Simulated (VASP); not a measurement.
Wanted: the native input for a VASP 6.6.1 run.

```
Task                   : single point
Functional             : PBE
Potentials or basis    : VASP PAW PBE potentials, release 64 (Ta_pv, Si)
Cutoff                 : 500 eV
k mesh                 : 4 × 4 × 3
Occupations            : gaussian, width 0.2 eV
Spin                   : no spin polarisation
Dipole correction      : no
Further INCAR settings : ALGO = Normal; EDIFF = 1e-06; NBANDS = 38
```

The structure of Ta5Si lies in POSCAR:

```
Ta5Si
1.0
    5.4239453059     -0.0000000034      0.0000000000
   -2.7119726500      4.6972744253      0.0000000000
    0.0000000000      0.0000000000      4.8662995645
Ta Si
5 1
Direct
    0.6666666667      0.3333333333      0.0000000000
    0.0000000000      0.0000000000      0.0000000000
    0.5013200627      0.4986799373      0.5000000000
    0.5013200627      0.0026401254      0.5000000000
    0.9973598746      0.4986799373      0.5000000000
    0.0000000000      0.0000000000      0.5000000000
```

The cell was generated, and may not be a known phase.

The input as run:

INCAR

```
ALGO = Normal
EDIFF = 1E-6
ENCUT = 500
GGA = PE
GGA_COMPAT = False
ISIF = 2
ISMEAR = 0
LASPH = True
LCHARG = True
LELF = True
LREAL = False
LVHAR = True
LWAVE = False
NBANDS = 38
NELM = 120
PREC = Accurate
SIGMA = 0.2
```

KPOINTS

```
k-points
0
Gamma
  4 4 3
```

Potentials or basis: VASP PAW PBE potentials, release 64 (Ta_pv, Si).

Run with:

```bash
$ cat potpaw_PBE.64/Ta_pv/POTCAR potpaw_PBE.64/Si/POTCAR > POTCAR
$ mpirun -np 1 vasp_std > vasp.out
```

Results of the run:

| Quantity | Value |
| --- | --- |
| Pressure | 0.2 GPa |
| Largest force | 0.034 eV/Å |
| Band gap on the k mesh | zero (an odd number of electrons rules out a gap without spin polarisation) |

Caveat: the k points lie up to 0.43 Å⁻¹ apart, too coarse for converged energies and pressures of a metal; spin-orbit coupling is left out, which moves the levels of the heavy elements.

Run time: 47 s on 1 thread of Intel Xeon 8481C (shared host), peak memory 0.23 GiB.
